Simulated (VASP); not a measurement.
# HfSi (zincblende type) (F-43m) in VASP: further runs

Runs on HfSi (zincblende type). Level: PBE. Tasks: electric field gradients.

Program: VASP 6.6.1. These are calculated values, not measurements. Logs are shortened: lines on timing, memory, paths and dates and some standing lists are left out, and cuts for length are marked.

### Step 1. The cell of the first run

Symmetry: F-43m, No. 216, cubic system. Conventional cell: a = 6.058 Å, b = 6.058 Å, c = 6.058 Å, α = 90.00°, β = 90.00°, γ = 90.00°. Hf (site symmetry -43m) has 4 Si at 2.62 Å within 3.5 Å. Si (site symmetry -43m) has 4 Hf at 2.62 Å within 3.5 Å.

### Step 2. Electric field gradients, PBE

INCAR reads:

```
  PREC = Accurate
  ENCUT = 400
  EDIFF = 1E-8
  ISMEAR = -1
  SIGMA = 0.05
  LREAL = F
  LASPH = T
  NELM = 120
  ALGO = Normal
  ISIF = 2
  LWAVE = F
  LCHARG = F
  GGA = PE
  LEFG = T
  NBANDS = 14
  GGA_COMPAT = F
```

KPOINTS reads:

```
regular mesh
0
Gamma
  12 12 12
```

POSCAR reads:

```
HfSi
1.0
    0.0000000000      3.0288997122      3.0288997122
    3.0288997122      0.0000000000      3.0288997122
    3.0288997122      3.0288997122      0.0000000000
Hf Si
1 1
Direct
    0.0000000000      0.0000000000      0.0000000000
    0.2500000000      0.2500000000      0.2500000000
```

Potentials or basis: VASP PAW PBE potentials, release 64 (Hf_pv, Si).

Started as:

```sh
cat potpaw_PBE.64/Hf_pv/POTCAR potpaw_PBE.64/Si/POTCAR > POTCAR
mpirun -np 1 vasp_std > vasp.out
```

OUTCAR:

```text
PREC = Accurate
   ENCUT = 400
   EDIFF = 1E-8
   ISMEAR = -1
   LREAL = F
   LASPH = T
   NELM = 120
   ISIF = 2
   GGA = PE

 ion  position               nearest neighbor table
   1  0.000  0.000  0.000-   2 2.62   2 2.62   2 2.62   2 2.62
   2  0.250  0.250  0.250-   1 2.62   1 2.62   1 2.62   1 2.62

  LATTYP: Found a face centered cubic cell.
 ALAT       =     6.0577994244

  Lattice vectors:

 A1 = (   0.0000000000,   3.0288997122,   3.0288997122)
 A2 = (   3.0288997122,   0.0000000000,   3.0288997122)
 A3 = (   3.0288997122,   3.0288997122,   0.0000000000)

Analysis of symmetry for initial positions (statically):
=====================================================================
 Subroutine PRICEL returns:
 Original cell was already a primitive cell.

 Routine SETGRP: Setting up the symmetry group for a
 face centered cubic supercell.

 Subroutine GETGRP returns: Found 24 space group operations
 (whereof 24 operations were pure point group operations)
 out of a pool of 48 trial point group operations.

The static configuration has the point symmetry T_d .

Analysis of symmetry for dynamics (positions and initial velocities):
=====================================================================
 Subroutine PRICEL returns:
 Original cell was already a primitive cell.

 Routine SETGRP: Setting up the symmetry group for a
 face centered cubic supercell.

 Subroutine GETGRP returns: Found 24 space group operations
 (whereof 24 operations were pure point group operations)
 out of a pool of 48 trial point group operations.

The dynamic configuration has the point symmetry T_d .

 Subroutine INISYM returns: Found 24 space group operations
 (whereof 24 operations are pure point group operations),
 and found     1 'primitive' translations

----------------------------------------------------------------------------------------

                                     Primitive cell

  volume of cell :      55.5757

  direct lattice vectors                    reciprocal lattice vectors
     0.000000000  3.028899712  3.028899712    -0.165076446  0.165076446  0.165076446
[... 133 lines left out ...]
 E-fermi :   2.7461     XC(G=0):  -9.1328

 val. band max:        2.6975456057   @ k =   0.5000   0.5000   0.0000
 cond. band min:       2.7972573910   @ k =   0.5000   0.5000   0.0000
 fundamental gap:      0.0997117853
 Fermi energy:         2.7460962263

 k-point     1 :       0.0000    0.0000    0.0000
  band No.  band energies     occupation
      1     -28.2350      2.00000
      2     -28.2350      2.00000
      3     -28.2350      2.00000
      4      -5.4145      2.00000
      5       1.4681      2.00000
      6       1.4681      2.00000
      7       1.4681      2.00000
      8       4.3993      0.00000
      9       4.3993      0.00000
     10       6.7498      0.00000
     11       9.5321      0.00000
     12       9.5321      0.00000
     13       9.5321      0.00000
     14      10.9984      0.00000
[... 377 lines left out ...]
      1     -28.2663      2.00000
      2     -28.2464      2.00000
      3     -28.2417      2.00000
      4      -3.8262      2.00000
      5       0.1528      2.00000
      6       1.4210      2.00000
      7       2.0025      2.00000
      8       4.0417      0.00000
      9       4.5886      0.00000
     10       5.0063      0.00000
     11       7.0768      0.00000
     12       7.4563      0.00000
     13       8.9576      0.00000
     14      11.7255      0.00000

 [... further k-points ...]

------------------------ aborting loop because EDIFF is reached ----------------------------------------

  FORCE on cell =-STRESS in cart. coord.  units (eV):
  Direction    XX          YY          ZZ          XY          YZ          ZX
  --------------------------------------------------------------------------------------
  -------------------------------------------------------------------------------------
  Total       -0.0550642     -0.0550642     -0.0550642      0.0000000      0.0000000      0.0000000
  in kB       -1.5874317     -1.5874317     -1.5874317      0.0000000      0.0000000      0.0000000
  external PRESSURE =      -1.5874317 kB  Pullay stress =       0.0000000 kB

 VOLUME and BASIS-vectors are now :
 -----------------------------------------------------------------------------
  energy-cutoff  :      400.00
  volume of cell :       55.58
      direct lattice vectors                 reciprocal lattice vectors
     0.000000000  3.028899712  3.028899712    -0.165076446  0.165076446  0.165076446
     3.028899712  0.000000000  3.028899712     0.165076446 -0.165076446  0.165076446
     3.028899712  3.028899712  0.000000000     0.165076446  0.165076446 -0.165076446

 POSITION                                       TOTAL-FORCE (eV/Angst)
 -----------------------------------------------------------------------------------
      0.00000      0.00000      0.00000        -0.000000     -0.000000     -0.000000
      1.51445      1.51445      1.51445         0.000000      0.000000      0.000000
 -----------------------------------------------------------------------------------
    total drift:                                0.000000      0.000000      0.000000

  FREE ENERGIE OF THE ION-ELECTRON SYSTEM (eV)
  ---------------------------------------------------
  free  energy   TOTEN  =       -14.3273811344 eV

  energy  without entropy=      -14.3242888632  energy(sigma->0) =      -14.32583500

 Electric field gradients (V/A^2)
---------------------------------------------------------------------
 ion       V_xx      V_yy      V_zz      V_xy      V_xz      V_yz
---------------------------------------------------------------------
   1      -0.000    -0.000     0.000    -0.000    -0.000    -0.000
   2      -0.000    -0.000     0.000    -0.000    -0.000    -0.000
---------------------------------------------------------------------

 Electric field gradients after diagonalization (V/A^2)
 (convention: |V_zz| > |V_xx| > |V_yy|)
----------------------------------------------------------------------
 ion       V_xx      V_yy      V_zz     asymmetry (V_yy - V_xx)/ V_zz
----------------------------------------------------------------------
   1       0.000     0.000    -0.001       0.000
   2       0.000     0.000    -0.000       0.000
----------------------------------------------------------------------

           NMR quadrupolar parameters

 Cq : quadrupolar parameter    Cq=e*Q*V_zz/h
 eta: asymmetry parameters     (V_yy - V_xx)/ V_zz
 Q  : nuclear electric quadrupole moment in mb (millibarn)
----------------------------------------------------------------------
 ion       Cq(MHz)       eta       Q (mb)
----------------------------------------------------------------------
   1      -0.000       0.000       1.000
   2      -0.000       0.000       1.000
----------------------------------------------------------------------
```

stdout:

```text
POSCAR found type information on POSCAR HfSi
 POSCAR found :  2 types and       2 ions
 scaLAPACK will be used
 LDA part: xc-table for (Slater+PW92), standard interpolation
 POSCAR, INCAR and KPOINTS ok, starting setup
 FFT: planning ... GRIDC
 FFT: planning ... GRID_SOFT
 FFT: planning ... GRID
 WAVECAR not read
 entering main loop
ion   1

ion   2
```

Run time: 19 s. Hardware: 1 thread of Intel Xeon 8481C, shared host; peak memory 0.18 GiB.

Results:

- Free energy: -14.3274 eV
- Pressure: -0.2 GPa
- Band gap on the k mesh: 0.10 eV
- Largest electric field gradient by atom: under 0.05 V/Å² on every atom

Caveat: spin-orbit coupling is left out, which moves the levels of the heavy elements. A k mesh can miss the band edges.

### Step 3. Electric field gradients, PBE (26.68 Å³/atom)

This run uses another cell than the first one, of 26.68 Å³/atom.

INCAR reads:

```
PREC     = Accurate       # precision mode
ENCUT    = 400            # plane-wave cutoff, eV
EDIFF    = 1E-8           # SCF threshold, eV
ISMEAR   = -1             # smearing method
SIGMA    = 0.05           # smearing width, eV
LREAL    = F              # projectors in reciprocal space
LASPH    = T              # aspherical terms in the spheres
NELM     = 120            # most SCF steps
ALGO     = Normal         # electronic algorithm
ISIF     = 2              # what is computed and relaxed
LWAVE    = F              # write WAVECAR
LCHARG   = F              # write CHGCAR
GGA      = PE             # functional
LEFG     = T            
NBANDS   = 14             # bands
GGA_COMPAT= F
```

KPOINTS reads:

```
Automatic mesh
0
Gamma
  12 12 12
```

POSCAR reads:

```
HfSi
1.0
    0.0000000000      2.9879636168      2.9879636168
    2.9879636168      0.0000000000      2.9879636168
    2.9879636168      2.9879636168      0.0000000000
Hf Si
1 1
Direct
    0.0000000000      0.0000000000      0.0000000000
    0.2500000000      0.2500000000      0.2500000000
```

Potentials or basis: VASP PAW PBE potentials, release 64 (Hf_pv, Si).

Started as:

```sh
cat potpaw_PBE.64/Hf_pv/POTCAR potpaw_PBE.64/Si/POTCAR > POTCAR
mpirun -np 1 vasp_std > vasp.out
```

OUTCAR:

```text
PREC = Accurate
   ENCUT = 400
   EDIFF = 1E-8
   ISMEAR = -1
   LREAL = F
   LASPH = T
   NELM = 120
   ISIF = 2
   GGA = PE

 ion  position               nearest neighbor table
   1  0.000  0.000  0.000-   2 2.59   2 2.59   2 2.59   2 2.59
   2  0.250  0.250  0.250-   1 2.59   1 2.59   1 2.59   1 2.59

  LATTYP: Found a face centered cubic cell.
 ALAT       =     5.9759272336

  Lattice vectors:

 A1 = (   0.0000000000,   2.9879636168,   2.9879636168)
 A2 = (   2.9879636168,   0.0000000000,   2.9879636168)
 A3 = (   2.9879636168,   2.9879636168,   0.0000000000)

Analysis of symmetry for initial positions (statically):
=====================================================================
 Subroutine PRICEL returns:
 Original cell was already a primitive cell.

 Routine SETGRP: Setting up the symmetry group for a
 face centered cubic supercell.

[... 594 lines left out ...]
  energy-cutoff  :      400.00
  volume of cell :       53.35
      direct lattice vectors                 reciprocal lattice vectors
     0.000000000  2.987963617  2.987963617    -0.167338048  0.167338048  0.167338048
     2.987963617  0.000000000  2.987963617     0.167338048 -0.167338048  0.167338048
     2.987963617  2.987963617  0.000000000     0.167338048  0.167338048 -0.167338048

 POSITION                                       TOTAL-FORCE (eV/Angst)
 -----------------------------------------------------------------------------------
      0.00000      0.00000      0.00000        -0.000000     -0.000000     -0.000000
      1.49398      1.49398      1.49398         0.000000      0.000000      0.000000
 -----------------------------------------------------------------------------------
    total drift:                                0.000000      0.000000      0.000000

  FREE ENERGIE OF THE ION-ELECTRON SYSTEM (eV)
  ---------------------------------------------------
  free  energy   TOTEN  =       -14.3099483618 eV

  energy  without entropy=      -14.3059508367  energy(sigma->0) =      -14.30794960

 Electric field gradients (V/A^2)
---------------------------------------------------------------------
 ion       V_xx      V_yy      V_zz      V_xy      V_xz      V_yz
---------------------------------------------------------------------
   1      -0.000    -0.000     0.000    -0.001    -0.001    -0.001
   2      -0.000     0.000     0.000    -0.000    -0.000    -0.000
---------------------------------------------------------------------

 Electric field gradients after diagonalization (V/A^2)
 (convention: |V_zz| > |V_xx| > |V_yy|)
----------------------------------------------------------------------
 ion       V_xx      V_yy      V_zz     asymmetry (V_yy - V_xx)/ V_zz
----------------------------------------------------------------------
   1       0.001     0.001    -0.001       0.000
   2       0.000     0.000    -0.000       0.000
----------------------------------------------------------------------

           NMR quadrupolar parameters

 Cq : quadrupolar parameter    Cq=e*Q*V_zz/h
 eta: asymmetry parameters     (V_yy - V_xx)/ V_zz
 Q  : nuclear electric quadrupole moment in mb (millibarn)
----------------------------------------------------------------------
 ion       Cq(MHz)       eta       Q (mb)
----------------------------------------------------------------------
   1      -0.000       0.000       1.000
   2      -0.000       0.000       1.000
----------------------------------------------------------------------
```

stdout:

```text
POSCAR found type information on POSCAR HfSi
 POSCAR found :  2 types and       2 ions
 scaLAPACK will be used
 LDA part: xc-table for (Slater+PW92), standard interpolation
 POSCAR, INCAR and KPOINTS ok, starting setup
 FFT: planning ... GRIDC
 FFT: planning ... GRID_SOFT
 FFT: planning ... GRID
 WAVECAR not read
 entering main loop
ion   1

ion   2
```

Run time: 39 s. Hardware: 1 thread of Intel Xeon 8481C, shared host; peak memory 0.18 GiB.

What came out:

| Quantity | Value |
| --- | --- |
| Free energy | -14.3099 eV |
| Pressure | 2.7 GPa |
| Band gap on the k mesh | 0.02 eV |
| Largest electric field gradient by atom | under 0.05 V/Å² on every atom |

Levels at points of the mesh, in eV from the valence-band top:
| k point | band 3 | band 4 | band 5 | band 6 | band 7 | band 8 | band 9 | band 10 | band 11 | band 12 |
| --- | --- | --- | --- | --- | --- | --- | --- | --- | --- | --- |
| (0.00, 0.00, 0.00) | -30.84 | -8.29 | -1.32 | -1.32 | -1.32 | 1.71 | 1.71 | 4.23 | 6.94 | 6.94 |
| (0.50, 0.00, 0.00) | -30.85 | -6.79 | -2.82 | -0.96 | -0.96 | 1.92 | 2.22 | 2.22 | 4.66 | 4.66 |
| (0.50, 0.50, 0.00) | -30.86 | -6.17 | -3.25 | 0.00 | 0.00 | 0.02 | 1.54 | 2.85 | 3.07 | 3.07 |

Caveat: spin-orbit coupling is left out, which moves the levels of the heavy elements.
